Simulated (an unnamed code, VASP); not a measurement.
**Two plane-wave programs on TeAs2S2**

The input INCAR:

```
SYSTEM = TeAs2S2
PREC     = Accurate       ! precision mode
ENCUT    = 520            ! plane-wave cutoff, eV
EDIFF    = 1E-6           ! SCF threshold, eV
ISMEAR   = -1             ! smearing method
SIGMA    = 0.02           ! smearing width, eV
LREAL    = .False.        ! projectors in reciprocal space
LASPH    = .True.         ! aspherical terms in the spheres
NELM     = 60             ! most SCF steps
ALGO     = Normal         ! electronic algorithm
ISIF     = 2              ! what is computed and relaxed
LWAVE    = .False.        ! write WAVECAR
LCHARG   = .True.         ! write CHGCAR
GGA      = PE             ! functional
LELF     = .True.         ! ELF
LVHAR    = .True.       
NBANDS   = 22             ! bands
```

File KPOINTS:

```
Automatic mesh
0
Gamma
  8 8 8
  0 0 0
```

POSCAR

```
TeAs2S2
1.0
    1.8832665111      1.0873044272      9.2682243471
   -1.8832665111      1.0873044272      9.2682243471
    0.0000000000     -2.1746088543      9.2682243471
As S Te
2 2 1
Direct
    0.4041420243      0.4041420243      0.4041420243
    0.5958579757      0.5958579757      0.5958579757
    0.2162241301      0.2162241301      0.2162241301
    0.7837758699      0.7837758699      0.7837758699
    0.0000000000      0.0000000000      0.0000000000
```

Input for the unnamed code:

```yaml
crystal:
  lattice:
    - [1.8832665111, 1.0873044272, 9.2682243471]
    - [-1.8832665111, 1.0873044272, 9.2682243471]
    - [0.0, -2.1746088543, 9.2682243471]
  atoms:
    - { symbol: As, position: [0.4041420243, 0.4041420243, 0.4041420243] }
    - { symbol: As, position: [0.5958579757, 0.5958579757, 0.5958579757] }
    - { symbol: S, position: [0.2162241301, 0.2162241301, 0.2162241301] }
    - { symbol: S, position: [0.7837758699, 0.7837758699, 0.7837758699] }
    - { symbol: Te, position: [0.0, 0.0, 0.0] }
kpoints:
  mp_grid: { grid: [8, 8, 8] }
  band_path:
    path:
      - [0.0, 0.0, 0.0]
      - [0.5, 0.5, 0.5]
      - [0.8241580818, 0.1758419182, 0.5]
      - [0.5, -0.1758419182, 0.1758419182]
      - [0.5, 0.0, 0.0]
      - [0.3379209591, -0.3379209591, 0.0]
      - [0.6620790409, 0.0, 0.3379209591]
      - [0.5, 0.0, 0.5]
      - [0.375, -0.5, -0.5]
      - [0.348958, 0.455729, 0.458333]
      - [0.33724, 0.454427, 0.454427]
    npoints: 1
hamiltonian:
  xc: pbe
scf:
  occupations: { method: fermi_dirac, width: 0.02 }
  n_extra_bands: 5
output:
  forces: true
  stress: true
  eigenvalues: true
```

Alike in both runs: task single point; functional PBE; k mesh 8 × 8 × 8; occupations fermi-dirac, width 0.02 eV; no spin polarisation.

|  | VASP | unnamed code |
| --- | --- | --- |
| version | VASP 6.6.1 | unnamed code |
| potentials or method | VASP PAW PBE potentials, release 64 (As, S, Te) | plane waves, PAW |
| plane-wave cutoff (eV) | 520 | 420 |
| valence electrons in the cell | 28 | 58 |

```csv
,VASP,unnamed code,unnamed code less VASP
pressure (GPa),2.1,2.1,+0.01
rms of the force components (eV/Å),0.017,0.017,+0.0003
```

Atom by atom the forces differ by 0.002 eV/Å (rms over components). VASP's potentials hold 28 valence electrons a cell and the unnamed code's 58, so a difference there can come from the potentials and not from the codes.

Spin-orbit coupling is off throughout.

How long it took:

|  | unnamed code | VASP |
| --- | --- | --- |
| wall time | 5.2 s | not given |
| run on | 4 threads | 1 core |
| processor | Arm Neoverse V1 | AMD EPYC 7R43 (Zen 3) |
| launch command | `dft run input.yaml --threads 4 --pin off --max-ram 4608MiB --backend cpu --events-out ev --progress --plain --runs-dir out` | `mpirun -np 1 vasp_std > vasp.out` |

Each run was timed once on a host shared with other jobs, which can slow it. A time includes anything else that the run computed. The unnamed code was a development build. These times show the scale of the cost.
